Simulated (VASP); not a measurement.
# HfB (Fm-3m) in VASP: further runs

Aim: see how the results for HfB move with the level of theory and the settings. Levels: r2SCAN, r2SCAN+D3(BJ), PBE. Tasks: single point.

All numbers are computed with VASP 6.6.1; they aren't measurements. Logs are shortened: lines on timing, memory, paths and dates and some standing lists are left out, and cuts for length are marked.

### 1 The cell of the first run

It takes space group Fm-3m (No. 225, cubic). The conventional cell has a = 4.825 Å, b = 4.825 Å, c = 4.825 Å, α = 90.00°, β = 90.00°, γ = 90.00°. Hf (site symmetry m-3m) has 6 B at 2.41 Å within 3.2 Å. B (site symmetry m-3m) has 6 Hf at 2.41 Å within 3.2 Å.

### 2 Single point, r2SCAN (14.04 Å³/atom)

POSCAR reads:

```
HfB
1.0
    0.0000000000      2.4122761870      2.4122761870
    2.4122761870      0.0000000000      2.4122761870
    2.4122761870      2.4122761870      0.0000000000
Hf B
1 1
Direct
    0.5000000000      0.5000000000      0.5000000000
    0.0000000000      0.0000000000      0.0000000000
```

INCAR.step1 reads:

```
SYSTEM = HfB
PREC = Accurate
ENCUT = 550
ISMEAR = 0
SIGMA = 0.05
LREAL = .FALSE.
LASPH = .TRUE.
NELM = 120
NBANDS = 14
GGA = PE
ALGO = Normal
EDIFF = 1E-5
LWAVE = .TRUE.
LCHARG = .FALSE.
GGA_COMPAT = .FALSE.
```

INCAR.step2 reads:

```
SYSTEM = HfB
PREC = Accurate
ENCUT = 550
EDIFF = 1E-6
ISMEAR = 0
SIGMA = 0.05
LREAL = .FALSE.
LASPH = .TRUE.
NELM = 120
ALGO = Normal
ISIF = 2
LWAVE = .FALSE.
LCHARG = .FALSE.
METAGGA = R2SCAN
LMIXTAU = .TRUE.
NBANDS = 14
ISTART = 1
GGA_COMPAT = .FALSE.
```

KPOINTS reads:

```
Automatic mesh
0
G
  8 8 8
  0 0 0
```

Potentials or basis: VASP PAW PBE potentials, release 64 (Hf_pv, B).

On the command line:

```sh
$ cat potpaw_PBE.64/Hf_pv/POTCAR potpaw_PBE.64/B/POTCAR > POTCAR
$ cp INCAR.step1 INCAR
$ mpirun -np 1 vasp_std > vasp.out
$ cp INCAR.step2 INCAR
$ mpirun -np 1 vasp_std > vasp.out
```

OUTCAR:

```text
SYSTEM = HfB
   PREC = Accurate
   ENCUT = 550
   EDIFF = 1E-6
   ISMEAR = 0
   LREAL = .FALSE.
   LASPH = .TRUE.
   NELM = 120
   ISIF = 2
   METAGGA = R2SCAN
   ISTART = 1

 ion  position               nearest neighbor table
   1  0.500  0.500  0.500-   2 2.41   2 2.41   2 2.41   2 2.41   2 2.41   2 2.41
   2  0.000  0.000  0.000-   1 2.41   1 2.41   1 2.41   1 2.41   1 2.41   1 2.41

  LATTYP: Found a face centered cubic cell.
 ALAT       =     4.8245523740

  Lattice vectors:

 A1 = (   0.0000000000,   2.4122761870,   2.4122761870)
 A2 = (   2.4122761870,   0.0000000000,   2.4122761870)
 A3 = (   2.4122761870,   2.4122761870,   0.0000000000)

Analysis of symmetry for initial positions (statically):
=====================================================================
 Subroutine PRICEL returns:
 Original cell was already a primitive cell.

 Routine SETGRP: Setting up the symmetry group for a
 face centered cubic supercell.

 Subroutine GETGRP returns: Found 48 space group operations
 (whereof 48 operations were pure point group operations)
 out of a pool of 48 trial point group operations.

The static configuration has the point symmetry O_h .

Analysis of symmetry for dynamics (positions and initial velocities):
=====================================================================
 Subroutine PRICEL returns:
 Original cell was already a primitive cell.

 Routine SETGRP: Setting up the symmetry group for a
 face centered cubic supercell.

 Subroutine GETGRP returns: Found 48 space group operations
 (whereof 48 operations were pure point group operations)
 out of a pool of 48 trial point group operations.

The dynamic configuration has the point symmetry O_h .

 Subroutine INISYM returns: Found 48 space group operations
 (whereof 48 operations are pure point group operations),
 and found     1 'primitive' translations

----------------------------------------------------------------------------------------

                                     Primitive cell

  volume of cell :      28.0744

  direct lattice vectors                    reciprocal lattice vectors
     0.000000000  2.412276187  2.412276187    -0.207273115  0.207273115  0.207273115
     2.412276187  0.000000000  2.412276187     0.207273115 -0.207273115  0.207273115
     2.412276187  2.412276187  0.000000000     0.207273115  0.207273115 -0.207273115

  length of vectors
     3.411473700  3.411473700  3.411473700     0.359007567  0.359007567  0.359007567

  position of ions in fractional coordinates (direct lattice)
     0.500000000  0.500000000  0.500000000
     0.000000000  0.000000000  0.000000000

  ion indices of the primitive-cell ions
   primitive index   ion index
                 1           1
                 2           2

----------------------------------------------------------------------------------------

 KPOINTS: Automatic mesh

Automatic generation of k-mesh.
 Grid dimensions read from file:
 generate k-points for:    8    8    8

 Generating k-lattice:

  Cartesian coordinates                     Fractional coordinates (reciprocal lattice)
    -0.025909139  0.025909139  0.025909139     0.125000000  0.000000000  0.000000000
     0.025909139 -0.025909139  0.025909139     0.000000000  0.125000000  0.000000000
     0.025909139  0.025909139 -0.025909139     0.000000000  0.000000000  0.125000000

  Length of vectors
     0.044875946  0.044875946  0.044875946

  Shift w.r.t. Gamma in fractional coordinates (k-lattice)
     0.000000000  0.000000000  0.000000000

 Subroutine IBZKPT returns following result:
 ===========================================

 Found     29 irreducible k-points:

 Following reciprocal coordinates:
            Coordinates               Weight
  0.000000  0.000000  0.000000      1.000000
  0.125000  0.000000  0.000000      8.000000
  0.250000  0.000000  0.000000      8.000000
  0.375000  0.000000  0.000000      8.000000
  0.500000  0.000000  0.000000      4.000000
  0.125000  0.125000  0.000000      6.000000
[... 16 lines left out ...]
  0.500000  0.250000  0.125000     48.000000
 -0.375000  0.250000  0.125000     24.000000
 [... further k-points ...]
   k-points           NKPTS =     29   k-points in BZ     NKDIM =     29   number of bands    NBANDS=     14
   number of dos      NEDOS =    301   number of ions     NIONS =      2
   total plane-waves  NPLWV =  21952
   dimension x,y,z NGX =    28 NGY =   28 NGZ =   28
   dimension x,y,z NGXF=    56 NGYF=   56 NGZF=   56
   ions per type =               1   1
   NGX,Y,Z   is equivalent  to a cutoff of  13.64, 13.64, 13.64 a.u.
   NGXF,Y,Z  is equivalent  to a cutoff of  27.29, 27.29, 27.29 a.u.
 SYSTEM =  HfB
   PREC   = accura    normal or accurate (medium, high low for compatibility)
   ISTART =      1    job   : 0-new  1-cont  2-samecut
   ICHARG =      0    charge: 1-file 2-atom 10-const
   ISPIN  =      1    spin polarized calculation?
   LNONCOLLINEAR =      F non collinear calculations
   LSORBIT =      F    spin-orbit coupling
   LASPH  =      T    aspherical Exc in radial PAW
   ENCUT  =  550.0 eV  40.42 Ry    6.36 a.u.   6.52  6.52  6.52*2*pi/ulx,y,z
   NELM   =    120;   NELMIN=  2; NELMDL=  0     # of ELM steps
   EDIFF  = 0.1E-05   stopping-criterion for ELM
   LREAL  =      F    real-space projection
   EDIFFG = 0.1E-04   stopping-criterion for IOM
   NSW    =      0    number of steps for IOM
   IBRION =     -1    ionic relax: 0-MD 1-quasi-New 2-CG
   NFREE  =      0    steps in history (QN), initial steepest desc. (CG)
   ISIF   =      2    stress and relaxation
   ISYM   =      2    0-nonsym 1-usesym 2-fastsym
   POTIM  = 0.5000    time-step for ionic-motion
   TEBEG  =    0.0;   TEEND  =   0.0 temperature during run
   PSTRESS=    0.0 pullay stress
   NELECT =      13.0000    total number of electrons
   NUPDOWN=      -1.0000    fix difference up-down
   EMIN   =  10.00;   EMAX   =-10.00  energy-range for DOS
   EFERMI =   0.00;   METHOD = LEGACY
   ISMEAR =     0;   SIGMA  =   0.05  broadening in eV -4-tet -1-fermi 0-gaus
   EFERMI_NEDOS =   21; number of points for ismear=-14 and -15
   IALGO  =     38    algorithm
   IMIX   =      4    mixing-type and parameters
     AMIX     =   0.40;   BMIX     =  1.00
     AMIX_MAG =   1.60;   BMIX_MAG =  1.00
  volume/ion in A,a.u.               =      14.04        94.73
  Fermi-wavevector in a.u.,A,eV,Ry     =   1.266540  2.393414 21.825427  1.604124
  Thomas-Fermi vector in A             =   2.399735
   LORBIT       =      0    0 simple, 1 ext, 2 COOP (PROOUT), +10 PAW based schemes
   METAGGA = R2SCAN    functional components
   LHFCALC =     F    Hartree Fock is set to
   AEXX    =    0.0000 exact exchange contribution
   IVDW    =     0    specifies the selected vdW correction
   LEPSILON=     F    determine dielectric tensor
   LRPA    =     F    only Hartree local field effects (RPA)
 non-spin polarized calculation
 Gauss-broadening in eV      SIGMA  =   0.05
  energy-cutoff  :      550.00
  volume of cell :       28.07
 maximum number of plane-waves:       869
 NGX is ok and might be reduce to    28

 number of electron      13.0000000 magnetization

 Free energy of the ion-electron system (eV)
  ---------------------------------------------------
  ext. energy  EPLUGINS =         0.00000000
  ---------------------------------------------------
  free energy    TOTEN  =       -53.43402517 eV

  energy without entropy =      -53.43220274  energy(sigma->0) =      -53.43311395

 E-fermi :   4.3081     XC(G=0): -12.5379

 val. band max:        4.2799969329   @ k =   0.2500   0.0000   0.0000
 cond. band min:       4.3402268977   @ k =   0.3750   0.2500   0.1250
 fundamental gap:      0.0602299648
 Fermi energy:         4.3081367477

 k-point     1 :       0.0000    0.0000    0.0000
  band No.  band energies     occupation
      1     -25.8648      2.00000
      2     -25.8648      2.00000
      3     -25.8648      2.00000
      4      -5.4938      2.00000
      5       6.5629      0.00000
      6       6.5629      0.00000
      7       6.5629      0.00000
      8       8.0239      0.00000
      9       8.0239      0.00000
     10       8.0239      0.00000
     11       8.1279      0.00000
     12       8.1279      0.00000
     13      15.9879      0.00000
     14      16.0957      0.00000

 k-point     2 :       0.1250    0.0000    0.0000
  band No.  band energies     occupation
      1     -25.9360      2.00000
      2     -25.8723      2.00000
      3     -25.8723      2.00000
      4      -5.0992      2.00000
      5       5.2358      0.00000
      6       5.7617      0.00000
      7       5.7617      0.00000
      8       7.2022      0.00000
      9       7.2022      0.00000
     10       8.5977      0.00000
     11      10.5595      0.00000
     12      10.5595      0.00000
     13      16.6504      0.00000
     14      16.9627      0.00000

 k-point     3 :       0.2500    0.0000    0.0000
  band No.  band energies     occupation
      1     -26.1038      2.00000
      2     -25.8901      2.00000
      3     -25.8901      2.00000
      4      -4.0059      2.00000
      5       3.2051      2.00000
      6       4.2800      1.57407
      7       4.2800      1.57392
      8       8.1605      0.00000
      9       8.1605      0.00000
     10       9.1373      0.00000
     11      13.3500      0.00000
     12      13.3500      0.00000
     13      16.8250      0.00000
     14      17.6457      0.00000
[... 324 lines left out ...]
 k-point    23 :       0.5000    0.2500    0.1250
  band No.  band energies     occupation
      1     -26.2262      2.00000
      2     -26.0261      2.00000
      3     -25.9416      2.00000
      4      -2.0575      2.00000
      5       1.2393      2.00000
      6       3.1150      2.00000
      7       3.7259      2.00000
      8       8.2202      0.00000
      9      10.5648      0.00000
     10      11.0291      0.00000
     11      12.7848      0.00000
     12      15.2068      0.00000
     13      17.6269      0.00000
     14      17.6466      0.00000

 k-point    24 :      -0.3750    0.2500    0.1250
  band No.  band energies     occupation
      1     -26.2642      2.00000
      2     -26.0389      2.00000
      3     -25.9561      2.00000
      4      -1.2898      2.00000
      5       0.5581      2.00000
      6       2.9316      2.00000
      7       3.5121      2.00000
      8       9.4769      0.00000
      9       9.5119      0.00000
     10      11.0657      0.00000
     11      14.6074      0.00000
     12      14.7400      0.00000
     13      16.1133      0.00000
     14      17.6456      0.00000

 [... further k-points ...]

------------------------ aborting loop because EDIFF is reached ----------------------------------------

  FORCE on cell =-STRESS in cart. coord.  units (eV):
  Direction    XX          YY          ZZ          XY          YZ          ZX
  --------------------------------------------------------------------------------------
  -------------------------------------------------------------------------------------
  Total       -0.0253608     -0.0253608     -0.0253608     -0.0000000      0.0000000      0.0000000
  in kB       -1.4473144     -1.4473144     -1.4473144     -0.0000000      0.0000000      0.0000000
  external PRESSURE =      -1.4473144 kB  Pullay stress =       0.0000000 kB

 VOLUME and BASIS-vectors are now :
 -----------------------------------------------------------------------------
  energy-cutoff  :      550.00
  volume of cell :       28.07
      direct lattice vectors                 reciprocal lattice vectors
     0.000000000  2.412276187  2.412276187    -0.207273115  0.207273115  0.207273115
     2.412276187  0.000000000  2.412276187     0.207273115 -0.207273115  0.207273115
     2.412276187  2.412276187  0.000000000     0.207273115  0.207273115 -0.207273115

 POSITION                                       TOTAL-FORCE (eV/Angst)
 -----------------------------------------------------------------------------------
      2.41228      2.41228      2.41228         0.000000      0.000000      0.000000
      0.00000      0.00000      0.00000        -0.000000     -0.000000      0.000000
 -----------------------------------------------------------------------------------
    total drift:                                0.000000      0.000000      0.000000

  FREE ENERGIE OF THE ION-ELECTRON SYSTEM (eV)
  ---------------------------------------------------
  free  energy   TOTEN  =       -53.4340251664 eV

  energy  without entropy=      -53.4322027364  energy(sigma->0) =      -53.43311395
```

Wall time 34 s (1 thread of Intel Xeon 8481C, shared host); peak memory 0.17 GiB.

Results:

| Item | Value |
| --- | --- |
| Free energy | -53.4340 eV |
| Pressure | -0.1 GPa |
| Band gap on the k mesh | zero (an odd number of electrons rules out a gap without spin polarisation) |

Caveat: the PAW data sets were made with another functional, which shifts forces and pressure a little; spin-orbit coupling is left out, which moves the levels of the heavy elements; an odd number of electrons without spin polarisation forces a metal; a magnetic or distorted state may lie lower.

(Part 1 of 2 ends here.)

The gap in the log of VASP goes by the Fermi energy; the results here count the filled bands.